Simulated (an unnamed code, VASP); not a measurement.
**MnSn2 in VASP and in the unnamed code**

```
Mn Sn
1.0
    -3.37933    3.37933    2.80301
     3.37933   -3.37933    2.80301
     3.37933    3.37933   -2.80301
Mn Sn
2 4
Direct
  0.75000 0.75000 0.00000
  0.25000 0.25000 0.00000
  0.16194 0.66194 0.82388
  0.66194 0.83806 0.50000
  0.83806 0.33806 0.17612
  0.33806 0.16194 0.50000
```

Alike in both runs: functional r2SCAN; k mesh 4 × 4 × 4; occupations gaussian, width 0.1 eV; collinear spin.

The unnamed code relaxed the structure, and its values are those at the end. VASP's run is a single point on that final structure, the one shown.

```csv
,VASP,unnamed code
version,VASP 6.6.1,unnamed code
potentials or method,"VASP PAW PBE potentials, release 64 (Mn_pv, Sn_d), cutoff 520 eV","scalar-relativistic, plane waves, PAW"
valence electrons in the cell,82,86
```

The unnamed code gave:

```
gap on the k mesh at the Fermi level (eV)                     : none
pressure (GPa)                                                : -0.2
rms of the force components (eV/Å)                            : 0.009
net moment per atom (μB)                                      : 1.12
size of the moment on the site where the two differ most (μB) : 3.71
```

Q: What did VASP give for the same quantities?

A: gap on the k mesh at the Fermi level (eV): none; pressure (GPa): -0.1; rms of the force components (eV/Å): 0.008; net moment per atom (μB): 1.12; size of the moment on the site where the two differ most (μB): 3.67.

VASP's potentials were made for PBE, not for r2SCAN. Site moments also hang on the region over which each program counts them. A gap of «none» marks a metal or a gap that the smearing closes. With one functional, cell and mesh, what is left measures potentials, basis and numerics. VASP's potentials hold 82 valence electrons a cell and the unnamed code's 86, so a difference there can come from the potentials and not from the codes.

The k mesh is coarse, so the values compare programs but aren't converged.

Time and hardware:

- unnamed code: 218 s of wall time on 1 thread of an Arm Neoverse V2, started by `dft run input.yaml --threads 1 --pin off --max-ram 3072MiB --backend cpu --events-out ev --progress --plain --runs-dir out`.

Each run was timed once on a shared host, so it is rough. The unnamed code's time covers its whole relaxation, of 5 steps. The unnamed code was a development build. These times show the scale of the cost.
